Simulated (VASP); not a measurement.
Wanted: the native input for a VASP 6.6.1 run.

| Item | Value |
| --- | --- |
| Task | single point |
| Functional | PBEsol |
| Potentials or basis | VASP PAW PBE potentials, release 64 (Zn, Be, O) |
| Cutoff | 520 eV |
| k mesh | 4 × 6 × 1 |
| Occupations | fermi-dirac, width 0.05 eV |
| Spin | no spin polarisation |
| Dipole correction | no |
| Further INCAR settings | LREAL = Auto; ALGO = Normal; EDIFF = 1e-06; NBANDS = 146 |

The structure of Be3Zn2O5 (an interface model) lies in POSCAR:

```
Be3Zn2O5
1.0
    0.0000000000      0.0000000000      4.3474410000
    2.6928480000      0.0000000000      0.0000000000
    0.0000000000     27.4027835254      0.0000000000
Zn Be O
8 12 20
Direct
    0.4652600000      0.5000000000      0.0350790000
    0.4507910000      0.0000000000      0.1562300000
    0.4492960000      0.5000000000      0.2786530000
    0.4567250000      0.0000000000      0.4019140000
    0.9567240000      0.0000000000      0.0838410000
    0.9492930000      0.5000000000      0.2070990000
    0.9507830000      0.0000000000      0.3295220000
    0.9652470000      0.5000000000      0.4506800000
    0.4951670000      0.5000000000      0.5140320000
    0.4945520000      0.0000000000      0.6002810000
    0.4944870000      0.5000000000      0.6858330000
    0.4944430000      0.0000000000      0.7710540000
    0.4944180000      0.5000000000      0.8560020000
    0.4967420000      0.0000000000      0.9403950000
    0.9967460000      0.0000000000      0.5453600000
    0.9944210000      0.5000000000      0.6297520000
    0.9944400000      0.0000000000      0.7146990000
    0.9944890000      0.5000000000      0.7999210000
    0.9945470000      0.0000000000      0.8854730000
    0.9951680000      0.5000000000      0.9717230000
    0.4330920000      0.0000000000      0.0863370000
    0.4388460000      0.5000000000      0.2083310000
    0.4378740000      0.0000000000      0.3311360000
    0.4258250000      0.5000000000      0.4548090000
    0.3714710000      0.0000000000      0.5428860000
    0.3728730000      0.5000000000      0.6288610000
    0.3728680000      0.0000000000      0.7142580000
    0.3728690000      0.5000000000      0.7993630000
    0.3728590000      0.0000000000      0.8840710000
    0.3695580000      0.5000000000      0.9669460000
    0.9258240000      0.5000000000      0.0309530000
    0.9378710000      0.0000000000      0.1546180000
    0.9388480000      0.5000000000      0.2774200000
    0.9330920000      0.0000000000      0.3994240000
    0.8695510000      0.5000000000      0.5188130000
    0.8728550000      0.0000000000      0.6016860000
    0.8728680000      0.5000000000      0.6863940000
    0.8728680000      0.0000000000      0.7714980000
    0.8728750000      0.5000000000      0.8568950000
    0.8714750000      0.0000000000      0.9428720000
```

One way to write it, as run:

INCAR

```
  PREC = Accurate
  ENCUT = 520
  EDIFF = 1E-6
  ISMEAR = -1
  SIGMA = 0.05
  LREAL = Auto
  LASPH = T
  NELM = 120
  ALGO = Normal
  ISIF = 2
  LWAVE = F
  LCHARG = F
  GGA = PS
  NBANDS = 146
  GGA_COMPAT = F
```

KPOINTS

```
Automatic mesh
0
Gamma
  4 6 1
```

Potentials or basis: VASP PAW PBE potentials, release 64 (Zn, Be, O).

Command:

```sh
$ cat potpaw_PBE.64/Zn/POTCAR potpaw_PBE.64/Be/POTCAR potpaw_PBE.64/O/POTCAR > POTCAR
$ mpirun -np 1 vasp_std > vasp.out
```

Results of the run:

| Property | Result |
| --- | --- |
| Pressure | 9.2 GPa |
| Largest force | 0.087 eV/Å |
| Band gap on the k mesh | 1.01 eV |

Caveat: the PAW data sets were made with another functional, which shifts forces and pressure a little.

Wall time 19 min on 1 thread of Intel(R) Xeon(R) Platinum 8488C (Sapphire Rapids) (shared host), peak memory 0.56 GiB.
